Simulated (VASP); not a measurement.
**AgRh: single point with HSE06**

AgRh:

```
Ag Rh
1.0
     2.74005    0.00000    0.00000
    -1.37002    2.37295    0.00000
     0.00000    0.00000    4.74361
Ag Rh
1 1
Direct
  0.00000 0.00000 0.50000
  0.66667 0.33333 0.00000
```

```yaml
Program: VASP 6.6.1
Task: single point
Functional: HSE06
Potentials_or_basis: VASP PAW PBE potentials, release 64 (Ag, Rh_pv)
Cutoff: 520 eV
k_mesh: 6 × 6 × 4
Occupations: fermi-dirac, width 0.05 eV
Spin: no spin polarisation
Dipole_correction: no
Grid_for_exact_exchange_PRECFOCK: Normal
Further_INCAR_settings: ALGO = Normal; EDIFF = 1e-06; NBANDS = 20
Share_of_exact_exchange: 0.25
Screening_parameter: 0.2079 1/Å
```

* Pressure: -0.1 GPa
* Band gap on the k mesh: zero (bands 13 and 14 overlap by 2.15 eV)

Stress tensor (GPa, compression positive):
```
 0.85  0.00  0.00
 0.00  0.85  0.00
 0.00  0.00 -2.03
```

Levels at points of the mesh, in eV from the Fermi level:
```tsv
k point	band 11	band 12	band 13	band 14	band 15	band 16
(0.00, 0.00, 0.00)	-2.10	-2.10	-0.10	-0.10	0.55	6.86
(0.50, 0.00, 0.00)	-1.77	-0.46	1.78	2.40	5.13	9.99
(0.00, 0.00, 0.50)	-2.79	-1.91	-1.91	-0.15	-0.15	13.26
(0.50, 0.00, 0.50)	-1.02	0.00	1.79	2.33	3.15	8.01
```

Run time: 39 min on 1 thread of Intel(R) Xeon(R) 6975P-C (Granite Rapids), on a shared host, peak memory 0.27 GiB.

Caveat: the k points lie up to 0.44 Å⁻¹ apart, too coarse for converged energies and pressures of a metal; the PAW data sets were made with another functional, which shifts forces and pressure a little.
